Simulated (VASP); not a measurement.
# SnSe in VASP: further runs, part 2 of 2

VASP 6.6.1. The steps go on from the part before.

### Step 3. Single point, r2SCAN (uniaxial y strain -1.0%)

POSCAR reads:

```
SnSe
1.0
    4.6057085383      0.0000000000      0.0000000000
    0.0000000000      4.1195433798      0.0000000000
    0.0000000000      0.0000000000     28.9676653036
Sn Se
2 2
Direct
    0.0973393797      0.0000000000      0.3785235731
    0.5973393797      0.5000000000      0.2773801665
    0.5026606203      0.5000000000      0.3694592041
    0.0026606203      0.0000000000      0.2864445355
```

INCAR.step1 reads:

```
SYSTEM = SnSe
PREC = Accurate
ENCUT = 440
ISMEAR = 0
SIGMA = 0.01
LREAL = .False.
LASPH = .True.
NELM = 120
LDIPOL = .True.
IDIPOL = 3
DIPOL = 0.5 0.5 0.328
NBANDS = 28
GGA = PE
ALGO = Normal
EDIFF = 1E-5
LWAVE = .True.
LCHARG = .False.
GGA_COMPAT = .False.
NELMDL = -8
```

INCAR.step2 reads:

```
SYSTEM = SnSe
PREC = Accurate
ENCUT = 440
EDIFF = 1E-6
ISMEAR = 0
SIGMA = 0.01
LREAL = .False.
LASPH = .True.
NELM = 120
ALGO = Normal
ISIF = 2
LWAVE = .False.
LCHARG = .False.
LDIPOL = .True.
IDIPOL = 3
DIPOL = 0.5 0.5 0.328
METAGGA = R2SCAN
LMIXTAU = .True.
NBANDS = 28
ISTART = 1
GGA_COMPAT = .False.
```

KPOINTS reads:

```
Automatic mesh
0
Gamma
  6 6 1
  0 0 0
```

Potentials or basis: VASP PAW PBE potentials, release 64 (Sn_d, Se).

Started as:

```bash
> cat potpaw_PBE.64/Sn_d/POTCAR potpaw_PBE.64/Se/POTCAR > POTCAR
> cp INCAR.step1 INCAR
> mpirun -np 1 vasp_std > vasp.out
> cp INCAR.step2 INCAR
> mpirun -np 1 vasp_std > vasp.out
```

OUTCAR:

```text
SYSTEM = SnSe
   PREC = Accurate
   ENCUT = 440
   EDIFF = 1E-6
   ISMEAR = 0
   LREAL = .False.
   LASPH = .True.
   NELM = 120
   ISIF = 2
   METAGGA = R2SCAN
   ISTART = 1

 ion  position               nearest neighbor table
   1  0.097  0.000  0.379-   4 2.70   3 2.79   3 2.79
   2  0.597  0.500  0.277-   3 2.70   4 2.79   4 2.79
   3  0.503  0.500  0.369-   2 2.70   1 2.79   1 2.79
   4  0.003  0.000  0.286-   1 2.70   2 2.79   2 2.79

  LATTYP: Found a simple orthorhombic cell.
 ALAT       =     4.1195433798
 B/A-ratio  =     1.1180143316
 C/A-ratio  =     7.0317660558

  Lattice vectors:

 A1 = (   0.0000000000,  -4.1195433798,   0.0000000000)
 A2 = (   4.6057085383,   0.0000000000,   0.0000000000)
 A3 = (   0.0000000000,   0.0000000000,  28.9676653036)

Analysis of symmetry for initial positions (statically):
=====================================================================
 Subroutine PRICEL returns:
 Original cell was already a primitive cell.

[... 172 lines left out ...]

 val. band max:       -2.9099716394   @ k =   0.3333   0.0000   0.0000
 cond. band min:      -1.1595012723   @ k =   0.0000   0.3333   0.0000
 fundamental gap:      1.7504703671
 Fermi energy:        -2.8457005554

 k-point     1 :       0.0000    0.0000    0.0000
  band No.  band energies     occupation
      1     -24.5885      2.00000
      2     -24.5781      2.00000
      3     -24.5746      2.00000
      4     -24.5727      2.00000
      5     -24.5477      2.00000
      6     -24.5269      2.00000
[... 485 lines left out ...]
     27       4.2554      0.00000
     28       4.2554      0.00000

------------------------ aborting loop because EDIFF is reached ----------------------------------------

 vacuum level on the upper side and lower side of the slab       (xc-potential included)        -0.011        -0.003

  FORCE on cell =-STRESS in cart. coord.  units (eV):
  Direction    XX          YY          ZZ          XY          YZ          ZX
  --------------------------------------------------------------------------------------
  -------------------------------------------------------------------------------------
  Total        0.2703515      0.5044247      0.0483817      0.0000000      0.0000000      0.0000000
  in kB        0.7880982      1.4704420      0.1410369      0.0000000      0.0000000      0.0000000
  external PRESSURE =       0.7998590 kB  Pullay stress =       0.0000000 kB

 VOLUME and BASIS-vectors are now :
 -----------------------------------------------------------------------------
  energy-cutoff  :      440.00
  volume of cell :      549.62
      direct lattice vectors                 reciprocal lattice vectors
     4.605708538  0.000000000  0.000000000     0.217121859  0.000000000  0.000000000
     0.000000000  4.119543380  0.000000000     0.000000000  0.242745350  0.000000000
     0.000000000  0.000000000 28.967665304     0.000000000  0.000000000  0.034521249

 POSITION                                       TOTAL-FORCE (eV/Angst)
 -----------------------------------------------------------------------------------
      0.44832      0.00000     10.96494        -0.015018      0.000000      0.012420
      2.75117      2.05977      8.03506        -0.015018      0.000000     -0.012420
      2.31511      2.05977     10.70237         0.015018      0.000000      0.006580
      0.01225      0.00000      8.29763         0.015018      0.000000     -0.006580
 -----------------------------------------------------------------------------------
    total drift:                               -0.006301      0.000000     -0.000114

  FREE ENERGIE OF THE ION-ELECTRON SYSTEM (eV)
  ---------------------------------------------------
  free  energy   TOTEN  =       -79.6128736396 eV

  energy  without entropy=      -79.6128736396  energy(sigma->0) =      -79.61287364

 vacuum level on the upper side and lower side of the slab         1.893         1.900
```

OSZICAR.step1:

```text
N       E                     dE             d eps       ncg     rms          rms(c)
DAV:   1     0.252205998929E+03    0.25221E+03   -0.15795E+04  1152   0.969E+02
DAV:   2     0.151578054352E+02   -0.23705E+03   -0.23256E+03  1044   0.234E+02
DAV:   3    -0.155696655584E+02   -0.30727E+02   -0.30543E+02  1160   0.972E+01
DAV:   4    -0.166857075441E+02   -0.11160E+01   -0.11107E+01  1052   0.216E+01
[... 15 lines left out ...]
DAV:  20    -0.162174708156E+02   -0.69912E-04   -0.50206E-06   760   0.589E-03    0.190E-03
DAV:  21    -0.162175229952E+02   -0.52180E-04   -0.24262E-06   760   0.512E-03    0.934E-04
DAV:  22    -0.162175351654E+02   -0.12170E-04   -0.31069E-07   812   0.224E-03    0.869E-04
DAV:  23    -0.162175485810E+02   -0.13416E-04   -0.51195E-07   720   0.204E-03    0.274E-04
DAV:  24    -0.162175535546E+02   -0.49736E-05   -0.15419E-07   748   0.119E-03
   1 F= -.16217554E+02 E0= -.16217554E+02  d E =-.464382E-20
```

Run time: 25 min. Hardware: 1 thread of Oxide Virtual Turin-like, shared host; peak memory 0.53 GiB.

Results:

```yaml
Free_energy: -79.6129 eV
Largest_force: 0.019 eV/Å
Band_gap_on_the_k_mesh: 1.75 eV (least direct gap 1.91 eV)
```

Forces in eV/Å, atoms in the order of the input:
```
Sn  -0.015  0.000  0.012
Sn  -0.015  0.000 -0.012
Se   0.015  0.000  0.007
Se   0.015  0.000 -0.007
```

Levels at points of the mesh, in eV from the valence-band top:
| k point | band 17 | band 18 | band 19 | band 20 | band 21 | band 22 | band 23 | band 24 |
| --- | --- | --- | --- | --- | --- | --- | --- | --- |
| (0.00, 0.00, 0.00) | -2.78 | -1.66 | -1.53 | -0.11 | 1.81 | 3.45 | 3.91 | 4.47 |
| (0.50, 0.00, 0.00) | -1.74 | -1.74 | -0.19 | -0.19 | 2.17 | 2.17 | 3.32 | 3.32 |
| (0.00, 0.50, 0.00) | -1.89 | -1.89 | -0.69 | -0.69 | 1.80 | 1.80 | 2.78 | 2.78 |
| (0.50, 0.50, 0.00) | -3.24 | -3.24 | -1.40 | -1.40 | 3.60 | 3.60 | 4.86 | 4.86 |

Caveat: the cell differs from its parent crystal (uniaxial y strain -1.0%); the PAW data sets were made with another functional, which shifts forces and pressure a little; spin-orbit coupling is left out, which moves the levels of the heavy elements.
